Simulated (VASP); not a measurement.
A run of VASP 6.6.1 is set up as follows.

Contents of POSCAR:

```
IrO2
1.0
    4.4313048619      0.0000000000      0.0000000000
    0.0000000000      4.4313048619      0.0000000000
    0.0000000000      0.0000000000      3.1446404899
Ir O
2 4
Direct
    0.0000000000      0.0000000000      0.0000000000
    0.5000000000      0.5000000000      0.5000000000
    0.3089688865      0.3089688865      0.0000000000
    0.1910311135      0.8089688865      0.5000000000
    0.6910311135      0.6910311135      0.0000000000
    0.8089688865      0.1910311135      0.5000000000
```

The input INCAR.step1:

```
SYSTEM = IrO2
PREC     = Accurate       ! precision mode
ENCUT    = 660            ! plane-wave cutoff, eV
ISMEAR   = 0              ! smearing method
SIGMA    = 0.1            ! smearing width, eV
LREAL    = .FALSE.        ! projectors in reciprocal space
LASPH    = .TRUE.         ! aspherical terms in the spheres
NELM     = 120            ! most SCF steps
NBANDS   = 30             ! bands
GGA      = PE             ! functional
ALGO     = Normal         ! electronic algorithm
EDIFF    = 1E-5           ! SCF threshold, eV
LWAVE    = .TRUE.         ! write WAVECAR
LCHARG   = .FALSE.        ! write CHGCAR
GGA_COMPAT= .FALSE.
```

File INCAR.step2:

```
SYSTEM = IrO2
PREC     = Accurate       ! precision mode
ENCUT    = 660            ! plane-wave cutoff, eV
EDIFF    = 1E-6           ! SCF threshold, eV
ISMEAR   = 0              ! smearing method
SIGMA    = 0.1            ! smearing width, eV
LREAL    = .FALSE.        ! projectors in reciprocal space
LASPH    = .TRUE.         ! aspherical terms in the spheres
NELM     = 120            ! most SCF steps
ALGO     = Normal         ! electronic algorithm
ISIF     = 2              ! what is computed and relaxed
LWAVE    = .FALSE.        ! write WAVECAR
LCHARG   = .TRUE.         ! write CHGCAR
METAGGA  = R2SCAN         ! meta-GGA
LMIXTAU  = .TRUE.       
LELF     = .TRUE.         ! ELF
LVHAR    = .TRUE.       
NBANDS   = 30             ! bands
ISTART   = 1            
GGA_COMPAT= .FALSE.
```

File KPOINTS:

```
regular mesh
0
G
  8 8 12
  0 0 0
```

Potentials or basis: VASP PAW PBE potentials, release 64 (Ir, O).

Launch:

```sh
$ cat potpaw_PBE.64/Ir/POTCAR potpaw_PBE.64/O/POTCAR > POTCAR
$ cp INCAR.step1 INCAR
$ mpirun -np 1 vasp_std > vasp.out
$ cp INCAR.step2 INCAR
$ mpirun -np 1 vasp_std > vasp.out
```

(1) What does it give for the band gap on the k mesh?

(2) Predict the largest force.

(3) Predict the pressure.

Results:

(1) zero (bands 21 and 22 overlap by 1.46 eV).

(2) 0.023 eV/Å.

(3) 14.2 GPa.

Caveat: the cell stands under pressure; the PAW data sets were made with another functional, which shifts forces and pressure a little; spin-orbit coupling is left out, which moves the levels of the heavy elements.

Cost: the r2SCAN single point behind this (6 atoms in its input) needed 21 min of wall time on one MPI rank of virtual AMD Turin. The host was shared, so the time is rough.
